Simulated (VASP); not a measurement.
GaP:

```
Ga P
1.0
     0.00000    2.72525    2.72525
     2.72525    0.00000    2.72525
     2.72525    2.72525    0.00000
Ga P
1 1
Direct
  0.00000 0.00000 0.00000
  0.25000 0.25000 0.25000
```

Base run:

| Item | Value |
| --- | --- |
| Program | VASP 6.6.1 |
| Functional | PBEsol |
| Potentials or basis | VASP PAW PBE potentials, release 64 (Ga_d, P) |
| Cutoff | 400 eV |
| k mesh | 14 × 14 × 14 |
| Occupations | fermi-dirac, width 0.02 eV |
| Spin | no spin polarisation |

Its results: band gap on the k mesh 1.47 eV (least direct gap 1.75 eV); pressure -0.8 GPa.

Q: The run is repeated on the same cell with these changes: functional from PBEsol to PBE; dispersion from none to D3(BJ). What comes out?

A: Band gap on the k mesh 1.59 eV (least direct gap 1.83 eV); pressure -0.4 GPa.

Several settings changed at once.

Caveats: the PAW data sets were made with another functional, which shifts forces and pressure a little (at least some runs).

A k mesh can miss the band edges.

Cost: of two timed runs behind this (inputs of 2 atoms), the shorter needed 39 s of wall time and the longer 47 s, on one MPI rank of Intel Xeon Platinum 8488C (Sapphire Rapids). Launch command: `mpirun -np 1 vasp_std > vasp.out`. The hosts were shared, so the times are rough.
